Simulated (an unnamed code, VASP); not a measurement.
# BAs in VASP and in the unnamed code

```
B As
1.0
     0.00000    2.38965    2.35338
     2.38965    0.00000    2.35338
     2.38965    2.38965    0.00000
B As
1 1
Direct
  0.00000 0.00000 0.00000
  0.25000 0.25000 0.25000
```

Change from the starting cell: strained cell.

Alike in both runs: functional LDA; k mesh 8 × 8 × 8; occupations gaussian, width 0.02 eV; no spin polarisation.

The unnamed code relaxed the structure, and its values are those at the end. VASP's run is a single point on that final structure, the one shown.

|  | VASP | unnamed code |
| --- | --- | --- |
| version | VASP 6.6.1 | unnamed code |
| potentials or method | VASP PAW LDA potentials, release 64 (B, As) | scalar-relativistic, plane waves, PAW |
| plane-wave cutoff (eV) | 500 | 420 |
| valence electrons in the cell | 8 | 18 |

|  | VASP | unnamed code | unnamed code less VASP |
| --- | --- | --- | --- |
| gap on the k mesh at the Fermi level (eV) | 0.89 | 0.90 | +0.008 |
| least direct gap on the mesh (eV) | 3.11 | 3.11 | +0.003 |
| pressure (GPa) | -1.2 | -2.1 | -0.94 |

The unnamed code warns that its potentials were made for another functional, while VASP's fit it. LDA's correlation is that of Perdew and Zunger in VASP and of Perdew and Wang (1992) in the unnamed code. VASP's potentials hold 8 valence electrons a cell and the unnamed code's 18, so a difference there can come from the potentials and not from the codes. The unnamed code's warnings: stress scf threshold loose.

Cost of the runs:

|  | VASP | unnamed code |
| --- | --- | --- |
| wall time | not given | 0.79 s |
| run on | 1 core | 4 threads |
| processor | Intel Xeon 8259CL | AMD EPYC 7R13 (Zen 3) |
| launch command | `mpirun -np 1 vasp_std > vasp.out` | `dft run input.yaml --threads 4 --pin off --max-ram 10240MiB --backend cpu --events-out ev --progress --plain --runs-dir out` |

Each time is that of a single run on a host shared with other jobs, which can slow it. The unnamed code's time covers its whole relaxation. The unnamed code was a development build.
